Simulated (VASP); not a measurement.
# Se (R-3m) in VASP: single point with r2SCAN+rVV10

Aim: the single point of Se with r2SCAN+rVV10.

All numbers are computed with VASP 6.6.1; they aren't measurements. Logs are shortened: lines on timing, memory, paths and dates and some standing lists are left out, and cuts for length are marked.

## 1. The cell of the first run

The structure is trigonal, space group R-3m (No. 166). Conventional cell: a = 3.850 Å, b = 3.850 Å, c = 2.645 Å, α = 90.00°, β = 90.00°, γ = 120.00°. Se (site symmetry -3m) has 14 Se at 2.39 to 2.84 Å within 3.2 Å.

## 2. Single point, r2SCAN+rVV10

POSCAR

```
Se
1.0
    1.9250000000      1.1113992682      0.8816666667
   -1.9250000000      1.1113992682      0.8816666667
    0.0000000000     -2.2227985364      0.8816666667
Se
1
Direct
    0.0000000000      0.0000000000      0.0000000000
```

INCAR.step1

```
ALGO = Normal
EDIFF = 1E-5
ENCUT = 550
GGA = PE
GGA_COMPAT = False
ISMEAR = 0
LASPH = True
LCHARG = False
LREAL = False
LWAVE = True
NBANDS = 9
NELM = 120
PREC = Accurate
SIGMA = 0.1
```

INCAR.step2

```
ALGO = Normal
BPARAM = 11.95
CPARAM = 0.0093
EDIFF = 1E-6
ENCUT = 550
GGA_COMPAT = False
ISIF = 2
ISMEAR = 0
ISTART = 1
IVDW_NL = 2
LASPH = True
LCHARG = False
LMIXTAU = True
LREAL = False
LUSE_VDW = True
LWAVE = False
METAGGA = R2SCAN
NBANDS = 9
NELM = 120
PREC = Accurate
SIGMA = 0.1
```

KPOINTS

```
k-points
0
Gamma
  9 9 9
```

Potentials or basis: VASP PAW PBE potentials, release 64 (Se).

Run with:

```bash
$ cat potpaw_PBE.64/Se/POTCAR > POTCAR
$ cp INCAR.step1 INCAR
$ mpirun -np 1 vasp_std > vasp.out
$ cp INCAR.step2 INCAR
$ mpirun -np 1 vasp_std > vasp.out
```

OUTCAR:

```text
BPARAM = 11.95
   EDIFF = 1E-6
   ENCUT = 550
   ISIF = 2
   ISMEAR = 0
   ISTART = 1
   IVDW_NL = 2
   LASPH = True
   LREAL = False
   METAGGA = R2SCAN
   NELM = 120
   PREC = Accurate

 ion  position               nearest neighbor table
   1  0.000  0.000  0.000-

  LATTYP: Found a trigonal (rhomboedric) cell.
 ALAT       =     2.3912694211
 COS(alpha) =    -0.2960878603

  Lattice vectors:

 A1 = (   1.9250000000,   1.1113992682,   0.8816666667)
 A2 = (  -1.9250000000,   1.1113992682,   0.8816666667)
 A3 = (   0.0000000000,  -2.2227985364,   0.8816666667)

Analysis of symmetry for initial positions (statically):
=====================================================================
 Subroutine PRICEL returns:
 Original cell was already a primitive cell.

 Routine SETGRP: Setting up the symmetry group for a
 trigonal (rhombohedral) supercell.

 Subroutine GETGRP returns: Found 12 space group operations
 (whereof 12 operations were pure point group operations)
 out of a pool of 12 trial point group operations.

The static configuration has the point symmetry D_3d.

Analysis of symmetry for dynamics (positions and initial velocities):
=====================================================================
 Subroutine PRICEL returns:
 Original cell was already a primitive cell.

 Routine SETGRP: Setting up the symmetry group for a
 trigonal (rhombohedral) supercell.

 Subroutine GETGRP returns: Found 12 space group operations
 (whereof 12 operations were pure point group operations)
 out of a pool of 12 trial point group operations.

The dynamic configuration has the point symmetry D_3d.

 Subroutine INISYM returns: Found 12 space group operations
 (whereof 12 operations are pure point group operations),
 and found     1 'primitive' translations

----------------------------------------------------------------------------------------

                                     Primitive cell

  volume of cell :      11.3177

  direct lattice vectors                    reciprocal lattice vectors
     1.925000000  1.111399268  0.881666667     0.259740260  0.149961109  0.378071834
    -1.925000000  1.111399268  0.881666667    -0.259740260  0.149961109  0.378071834
     0.000000000 -2.222798536  0.881666667     0.000000000 -0.299922218  0.378071834

  length of vectors
     2.391269421  2.391269421  2.391269421     0.482588487  0.482588487  0.482588487

  position of ions in fractional coordinates (direct lattice)
     0.000000000  0.000000000  0.000000000

  ion indices of the primitive-cell ions
   primitive index   ion index
                 1           1

----------------------------------------------------------------------------------------

 KPOINTS: k-points

Automatic generation of k-mesh.
 Grid dimensions read from file:
 generate k-points for:    9    9    9

 Generating k-lattice:

  Cartesian coordinates                     Fractional coordinates (reciprocal lattice)
     0.028860029  0.016662345  0.042007982     0.111111111  0.000000000  0.000000000
    -0.028860029  0.016662345  0.042007982     0.000000000  0.111111111  0.000000000
     0.000000000 -0.033324691  0.042007982     0.000000000  0.000000000  0.111111111

  Length of vectors
     0.053620943  0.053620943  0.053620943

  Shift w.r.t. Gamma in fractional coordinates (k-lattice)
     0.000000000  0.000000000  0.000000000

 Subroutine IBZKPT returns following result:
 ===========================================

 Found     85 irreducible k-points:

 Following reciprocal coordinates:
            Coordinates               Weight
  0.000000  0.000000  0.000000      1.000000
  0.111111 -0.000000  0.000000      6.000000
  0.222222 -0.000000 -0.000000      6.000000
  0.333333  0.000000  0.000000      6.000000
  0.444444 -0.000000 -0.000000      6.000000
  0.111111  0.111111  0.000000      6.000000
[... 16 lines left out ...]
 -0.333333  0.333333  0.000000      6.000000
  0.444444  0.444444 -0.000000      6.000000
 [... further k-points ...]
   k-points           NKPTS =     85   k-points in BZ     NKDIM =     85   number of bands    NBANDS=      9
   number of dos      NEDOS =    301   number of ions     NIONS =      1
   total plane-waves  NPLWV =   5832
   dimension x,y,z NGX =    18 NGY =   18 NGZ =   18
   dimension x,y,z NGXF=    36 NGYF=   36 NGZF=   36
   ions per type =               1
   NGX,Y,Z   is equivalent  to a cutoff of  12.51, 12.51, 12.51 a.u.
   NGXF,Y,Z  is equivalent  to a cutoff of  25.03, 25.03, 25.03 a.u.
 SYSTEM =  unknown system
   PREC   = accura    normal or accurate (medium, high low for compatibility)
   ISTART =      1    job   : 0-new  1-cont  2-samecut
   ICHARG =      0    charge: 1-file 2-atom 10-const
   ISPIN  =      1    spin polarized calculation?
   LNONCOLLINEAR =      F non collinear calculations
   LSORBIT =      F    spin-orbit coupling
   LASPH  =      T    aspherical Exc in radial PAW
   ENCUT  =  550.0 eV  40.42 Ry    6.36 a.u.   4.57  4.57  4.57*2*pi/ulx,y,z
   NELM   =    120;   NELMIN=  2; NELMDL=  0     # of ELM steps
   EDIFF  = 0.1E-05   stopping-criterion for ELM
   LREAL  =      F    real-space projection
   EDIFFG = 0.1E-04   stopping-criterion for IOM
   NSW    =      0    number of steps for IOM
   IBRION =     -1    ionic relax: 0-MD 1-quasi-New 2-CG
   NFREE  =      0    steps in history (QN), initial steepest desc. (CG)
   ISIF   =      2    stress and relaxation
   ISYM   =      2    0-nonsym 1-usesym 2-fastsym
   POTIM  = 0.5000    time-step for ionic-motion
   TEBEG  =    0.0;   TEEND  =   0.0 temperature during run
   PSTRESS=    0.0 pullay stress
   NELECT =       6.0000    total number of electrons
   NUPDOWN=      -1.0000    fix difference up-down
   EMIN   =  10.00;   EMAX   =-10.00  energy-range for DOS
   EFERMI =   0.00;   METHOD = LEGACY
   ISMEAR =     0;   SIGMA  =   0.10  broadening in eV -4-tet -1-fermi 0-gaus
   EFERMI_NEDOS =   21; number of points for ismear=-14 and -15
   IALGO  =     38    algorithm
   IMIX   =      4    mixing-type and parameters
     AMIX     =   0.40;   BMIX     =  1.00
     AMIX_MAG =   1.60;   BMIX_MAG =  1.00
  volume/ion in A,a.u.               =      11.32        76.38
  Fermi-wavevector in a.u.,A,eV,Ry     =   1.324971  2.503832 23.885687  1.755548
  Thomas-Fermi vector in A             =   2.454466
   LORBIT       =      0    0 simple, 1 ext, 2 COOP (PROOUT), +10 PAW based schemes
   METAGGA = R2SCAN    functional components
   LHFCALC =     F    Hartree Fock is set to
   AEXX    =    0.0000 exact exchange contribution
   IVDW_NL    =     2    kernel type
   BPARAM     =11.9500
   IVDW    =     0    specifies the selected vdW correction
   LEPSILON=     F    determine dielectric tensor
   LRPA    =     F    only Hartree local field effects (RPA)
 non-spin polarized calculation
 Gauss-broadening in eV      SIGMA  =   0.10
  energy-cutoff  :      550.00
  volume of cell :       11.32
 maximum number of plane-waves:       348
   NGX =  9   NGY =  9   NGZ =  9

 number of electron       6.0000000 magnetization

 Free energy of the ion-electron system (eV)
  ---------------------------------------------------
  ext. energy  EPLUGINS =         0.00000000
  ---------------------------------------------------
  free energy    TOTEN  =       -10.86632347 eV

  energy without entropy =      -10.86280652  energy(sigma->0) =      -10.86456499

 E-fermi :  14.7050     XC(G=0): -14.2724

 val. band max:       14.6802483294   @ k =  -0.4444   0.1111   0.0000
 cond. band min:      14.7680181033   @ k =  -0.3333   0.2222   0.1111
 fundamental gap:      0.0877697738
 Fermi energy:        14.7050310820

 k-point     1 :       0.0000    0.0000    0.0000
  band No.  band energies     occupation
      1      -9.8921      2.00000
      2      20.4765      0.00000
      3      22.9477      0.00000
      4      22.9477      0.00000
      5      27.6207      0.00000
      6      27.6207      0.00000
      7      30.3055      0.00000
      8      34.4958      0.00000
      9      34.4958      0.00000

 k-point     2 :       0.1111   -0.0000    0.0000
  band No.  band energies     occupation
      1      -9.4478      2.00000
      2      17.7106      0.00000
      3      20.6478      0.00000
      4      22.3068      0.00000
      5      27.1633      0.00000
      6      28.9577      0.00000
      7      31.3184      0.00000
      8      33.4045      0.00000
      9      33.8374      0.00000

 k-point     3 :       0.2222   -0.0000   -0.0000
  band No.  band energies     occupation
      1      -8.1202      2.00000
      2      12.0082      2.00000
      3      18.7367      0.00000
      4      21.1448      0.00000
      5      25.5490      0.00000
      6      27.1714      0.00000
      7      33.9684      0.00000
      8      35.3547      0.00000
      9      35.7698      0.00000

 k-point     4 :       0.3333    0.0000    0.0000
  band No.  band energies     occupation
      1      -5.9403      2.00000
      2       6.5516      2.00000
      3      17.3048      0.00000
      4      20.2247      0.00000
      5      23.8839      0.00000
      6      25.6136      0.00000
      7      35.9937      0.00000
      8      38.0021      0.00000
      9      40.3029      0.00000
[... 205 lines left out ...]
 k-point    22 :      -0.4444    0.3333   -0.0000
  band No.  band energies     occupation
      1      -3.2630      2.00000
      2       5.9820      2.00000
      3      11.2291      2.00000
      4      19.2816      0.00000
      5      23.9035      0.00000
      6      26.3097      0.00000
      7      32.1346      0.00000
      8      37.7402      0.00000
      9      39.7927      0.00000

 k-point    23 :      -0.3333    0.3333    0.0000
  band No.  band energies     occupation
      1      -5.2210      2.00000
      2       8.6303      2.00000
      3      14.3612      2.00000
      4      20.6004      0.00000
      5      21.1611      0.00000
      6      25.9048      0.00000
      7      32.3029      0.00000
      8      33.9832      0.00000
      9      42.6288      0.00000

 k-point    24 :       0.4444    0.4444   -0.0000
  band No.  band energies     occupation
      1       0.0051      2.00000
      2       1.8679      2.00000
      3      10.5888      2.00000
      4      18.8984      0.00000
      5      23.5537      0.00000
      6      25.9800      0.00000
      7      35.3552      0.00000
      8      35.6082      0.00000
      9      41.1534      0.00000

 [... further k-points ...]

------------------------ aborting loop because EDIFF is reached ----------------------------------------

  FORCE on cell =-STRESS in cart. coord.  units (eV):
  Direction    XX          YY          ZZ          XY          YZ          ZX
  --------------------------------------------------------------------------------------
  -------------------------------------------------------------------------------------
  Total       11.1311096     11.1311096     11.6660802      0.0000000      0.0000000      0.0000000
  in kB     1575.7689098   1575.7689098   1651.5017142      0.0000000      0.0000000      0.0000000
  external PRESSURE =    1601.0131779 kB  Pullay stress =       0.0000000 kB

 VOLUME and BASIS-vectors are now :
 -----------------------------------------------------------------------------
  energy-cutoff  :      550.00
  volume of cell :       11.32
      direct lattice vectors                 reciprocal lattice vectors
     1.925000000  1.111399268  0.881666667     0.259740260  0.149961109  0.378071834
    -1.925000000  1.111399268  0.881666667    -0.259740260  0.149961109  0.378071834
     0.000000000 -2.222798536  0.881666667     0.000000000 -0.299922218  0.378071834

 POSITION                                       TOTAL-FORCE (eV/Angst)
 -----------------------------------------------------------------------------------
      0.00000      0.00000      0.00000         0.000000      0.000000      0.000000
 -----------------------------------------------------------------------------------
    total drift:                               -0.000000     -0.000000      0.000000

  FREE ENERGIE OF THE ION-ELECTRON SYSTEM (eV)
  ---------------------------------------------------
  free  energy   TOTEN  =       -10.8663234667 eV

  energy  without entropy=      -10.8628065204  energy(sigma->0) =      -10.86456499
```

Wall time 22 s (1 thread of Intel Xeon 8481C, shared host); peak memory 0.17 GiB.

Results:

| Item | Value |
| --- | --- |
| Free energy | -10.8663 eV |
| Pressure | 160.1 GPa |
| Band gap on the k mesh | zero (bands 3 and 4 overlap by 15.21 eV) |

Caveat: the stress differs along the axes, from 158 to 165 GPa; the PAW data sets were made with another functional, which shifts forces and pressure a little.

The gap in the log of VASP goes by the Fermi energy; the results here count the filled bands.